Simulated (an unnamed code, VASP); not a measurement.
## HfO2 in VASP and in the unnamed code

The input INCAR:

```
SYSTEM = HfO2
  ALGO = Normal
  EDIFF = 1E-6
  ENCUT = 600
  GGA = PE
  GGA_COMPAT = .FALSE.
  ISIF = 2
  ISMEAR = -1
  LASPH = .TRUE.
  LCHARG = .TRUE.
  LELF = .TRUE.
  LREAL = .FALSE.
  LVHAR = .TRUE.
  LWAVE = .FALSE.
  NBANDS = 106
  NELM = 120
  PREC = Accurate
  SIGMA = 0.01
```

The input KPOINTS:

```
k-points
0
G
  2 2 2
  0 0 0
```

File POSCAR:

```
HfO2
1.0
   -0.8929106200      5.2124939750      5.2775973300
    4.2687115500      0.0000000000      5.2725637250
    5.1616221700      5.2124939750     -0.0050336050
Hf O
8 16
Direct
    0.4448699700      0.2635013000      0.0122445000
    0.9448699700      0.7635013000      0.5122445000
    0.0122445000      0.7793842300      0.9448699700
    0.5122445000      0.2793842300      0.4448699700
    0.0551300300      0.2364987000      0.4877555000
    0.5551300300      0.7364987000      0.9877555000
    0.4877555000      0.7206157700      0.5551300300
    0.9877555000      0.2206157700      0.0551300300
    0.1351439000      0.8415200700      0.6076472400
    0.6351439000      0.3415200700      0.1076472400
    0.1076472400      0.4156887900      0.1351439000
    0.6076472400      0.9156887900      0.6351439000
    0.3648561000      0.6584799300      0.8923527600
    0.8648561000      0.1584799300      0.3923527600
    0.3923527600      0.0843112100      0.3648561000
    0.8923527600      0.5843112100      0.8648561000
    0.3049605300      0.0434466750      0.0237112600
    0.8049605300      0.5434466750      0.5237112600
    0.0237112600      0.1278815350      0.8049605300
    0.5237112600      0.6278815350      0.3049605300
    0.1950394700      0.4565533250      0.4762887400
    0.6950394700      0.9565533250      0.9762887400
    0.4762887400      0.3721184650      0.6950394700
    0.9762887400      0.8721184650      0.1950394700
```

Input for the unnamed code:

```yaml
crystal:
  lattice:
    - [-0.89291062, 5.212493975, 5.27759733]
    - [4.26871155, 0.0, 5.272563725]
    - [5.16162217, 5.212493975, -0.005033605]
  atoms:
    - { symbol: Hf, position: [0.44486997, 0.2635013, 0.0122445] }
    - { symbol: Hf, position: [0.94486997, 0.7635013, 0.5122445] }
    - { symbol: Hf, position: [0.0122445, 0.77938423, 0.94486997] }
    - { symbol: Hf, position: [0.5122445, 0.27938423, 0.44486997] }
    - { symbol: Hf, position: [0.05513003, 0.2364987, 0.4877555] }
    - { symbol: Hf, position: [0.55513003, 0.7364987, 0.9877555] }
    - { symbol: Hf, position: [0.4877555, 0.72061577, 0.55513003] }
    - { symbol: Hf, position: [0.9877555, 0.22061577, 0.05513003] }
    - { symbol: O, position: [0.1351439, 0.84152007, 0.60764724] }
    - { symbol: O, position: [0.6351439, 0.34152007, 0.10764724] }
    - { symbol: O, position: [0.10764724, 0.41568879, 0.1351439] }
    - { symbol: O, position: [0.60764724, 0.91568879, 0.6351439] }
    - { symbol: O, position: [0.3648561, 0.65847993, 0.89235276] }
    - { symbol: O, position: [0.8648561, 0.15847993, 0.39235276] }
    - { symbol: O, position: [0.39235276, 0.08431121, 0.3648561] }
    - { symbol: O, position: [0.89235276, 0.58431121, 0.8648561] }
    - { symbol: O, position: [0.30496053, 0.043446675, 0.02371126] }
    - { symbol: O, position: [0.80496053, 0.543446675, 0.52371126] }
    - { symbol: O, position: [0.02371126, 0.127881535, 0.80496053] }
    - { symbol: O, position: [0.52371126, 0.627881535, 0.30496053] }
    - { symbol: O, position: [0.19503947, 0.456553325, 0.47628874] }
    - { symbol: O, position: [0.69503947, 0.956553325, 0.97628874] }
    - { symbol: O, position: [0.47628874, 0.372118465, 0.69503947] }
    - { symbol: O, position: [0.97628874, 0.872118465, 0.19503947] }
basis:
  ecutwfc: 420.0
  ecutrho_ratio: 4
  xc_grid: 2
  fft_grid_basis: typed
  precision: f64
kpoints:
  mp_grid: { grid: [2, 2, 2] }
hamiltonian:
  pseudopotentials: { kind: paw, paw: { folder: soft_1 } }
scf:
  max_iter: 60
  self_checks: high
  occupations: { method: fermi_dirac, width: 0.01 }
output:
  forces: true
checkpoint:
  write: "../host.point.run"
  compress: false
  write_wavefunctions: true
  write_every: 100000
```

Alike in both runs: task single point; functional PBE; k mesh 2 × 2 × 2; occupations fermi-dirac, width 0.01 eV; no spin polarisation.

|  | VASP | unnamed code |
| --- | --- | --- |
| version | VASP 6.6.1 | unnamed code |
| potentials or method | VASP PAW PBE potentials, release 64 (Hf_pv, O) | plane-wave PAW DFT |
| plane-wave cutoff (eV) | 600 | 420 |
| valence electrons in the cell | 176 | 304 |

```csv
,VASP,unnamed code,unnamed code less VASP
gap on the k mesh at the Fermi level (eV),4.00,4.04,+0.044
rms of the force components (eV/Å),0.036,0.002,-0.0342
```

Atom by atom the forces differ by 0.036 eV/Å (rms over components). The functional is the same, so the differences come from potentials, cutoffs and numerics. VASP's potentials hold 176 valence electrons a cell and the unnamed code's 304, so a difference there can come from the potentials and not from the codes.

The k mesh is coarse, so the values compare programs but aren't converged. Neither program's run includes spin-orbit coupling.

Time and hardware:

|  | VASP | unnamed code |
| --- | --- | --- |
| wall time | not given | 5.7 s |
| run on | 1 core | 4 threads |
| processor | virtual AMD Turin | AMD EPYC 7R13 (Zen 3) |
| GPUs | none | 1 NVIDIA H100 GPU |
| launch command | `mpirun -np 1 vasp_std > vasp.out` | not recorded |

Each time is that of a single run on a shared host, so it is rough. A time includes anything else that the run computed. The unnamed code was a development build. These times show the scale of the cost.
